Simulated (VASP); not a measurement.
A run of VASP 6.6.1 is set up as follows.

Contents of INCAR:

```
SYSTEM = Te2Mo
PREC = Accurate
ENCUT = 400
EDIFF = 1E-6
ISMEAR = 0
SIGMA = 0.02
LREAL = .FALSE.
LASPH = .TRUE.
NELM = 120
ALGO = Normal
ISIF = 2
LWAVE = .FALSE.
LCHARG = .FALSE.
LDIPOL = .TRUE.
IDIPOL = 3
DIPOL = 0.5 0.5 0.500
GGA = PE
IVDW = 12
NBANDS = 20
GGA_COMPAT = .FALSE.
NELMDL = -8
```

KPOINTS

```
regular mesh
0
G
  9 9 1
  0 0 0
```

File POSCAR:

```
Te2Mo
1.0
    3.6450000000      0.0000000000      0.0000000000
   -1.8225000000      3.1566625968      0.0000000000
    0.0000000000      0.0000000000     32.0000000000
Mo Te
1 2
Direct
    0.0000000000      0.0000000000      0.5000000000
    0.3333333333      0.6666666667      0.5538125000
    0.3333333333      0.6666666667      0.4461875000
```

Potentials or basis: VASP PAW PBE potentials, release 64 (Mo_sv, Te).

The run is started by

```console
$ cat potpaw_PBE.64/Mo_sv/POTCAR potpaw_PBE.64/Te/POTCAR > POTCAR
$ mpirun -np 1 vasp_std > vasp.out
```

Q: Predict the band gap on the k mesh.

A: 0.83 eV.

Q: Predict the dispersion energy per atom.

A: -0.378 eV.

Q: What does it give for the largest force?

A: 0.658 eV/Å.

Forces in eV/Å, atoms in the order of the input:
```
Mo   0.000  0.000  0.000
Te   0.000  0.000  0.658
Te   0.000  0.000 -0.658
```

Caveat: spin-orbit coupling is left out, which moves the levels of the heavy elements.

Cost: the PBE+D3(BJ) single point behind this (3 atoms in its input) took 53 s of wall time on one MPI rank of Intel Xeon 8481C. The host was shared, so the time is rough.
